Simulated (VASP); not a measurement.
## CdTe: single point with PBE+D3(BJ)

System: CdTe, a slab with vacuum.

```
Cd Te
1.0
     4.67955    0.00000    0.00000
    -2.33977    4.05261    0.00000
     0.00000    0.00000   18.55990
Cd Te
2 2
Direct
  0.33333 0.66667 0.27101
  0.66667 0.55556 0.52855
  0.66667 0.33333 0.24246
  0.33333 0.88889 0.50000
```

This cell differs from its parent crystal: layers slid over each other.

- Program: VASP 6.6.1
- Task: single point
- Functional: PBE
- Dispersion: D3(BJ)
- Potentials or basis: VASP PAW PBE potentials, release 64 (Cd, Te)
- Cutoff: 400 eV
- k mesh: 6 × 6 × 1
- Occupations: gaussian, width 0.05 eV
- Spin: no spin polarisation

| Property | Result |
| --- | --- |
| Largest force | 0.129 eV/Å |
| Band gap on the k mesh | 0.46 eV |
| Dispersion energy per atom | -0.194 eV |

Forces on the atoms (eV/Å):
```
Cd  -0.010  0.010  0.128
Cd   0.006  0.003 -0.043
Te   0.000  0.018  0.025
Te   0.005 -0.031 -0.110
```

Levels at points of the mesh, in eV from the valence-band top:
```csv
k point,band 14,band 15,band 16,band 17,band 18,band 19,band 20,band 21,band 22,band 23
"(0.00, 0.00, 0.00)",-1.28,-0.87,-0.86,0.00,0.00,0.46,1.29,3.23,4.50,4.52
"(0.50, 0.00, 0.00)",-3.70,-1.95,-1.28,-1.08,-0.33,1.66,2.55,2.76,3.65,5.39
"(0.00, 0.50, 0.00)",-3.70,-1.95,-1.25,-1.08,-0.37,1.69,2.49,2.79,3.66,5.44
"(0.50, 0.50, 0.00)",-3.69,-1.95,-1.29,-1.08,-0.30,1.64,2.52,2.77,3.67,5.36
```

It took 4.5 min on 1 thread of Intel Xeon 8481C, on a shared host, peak memory 0.42 GiB.

Caveat: the cell differs from its parent crystal (layers slid over each other); semilocal functionals underestimate gaps, and a narrow one can read as zero; spin-orbit coupling is left out, which moves the levels of the heavy elements.
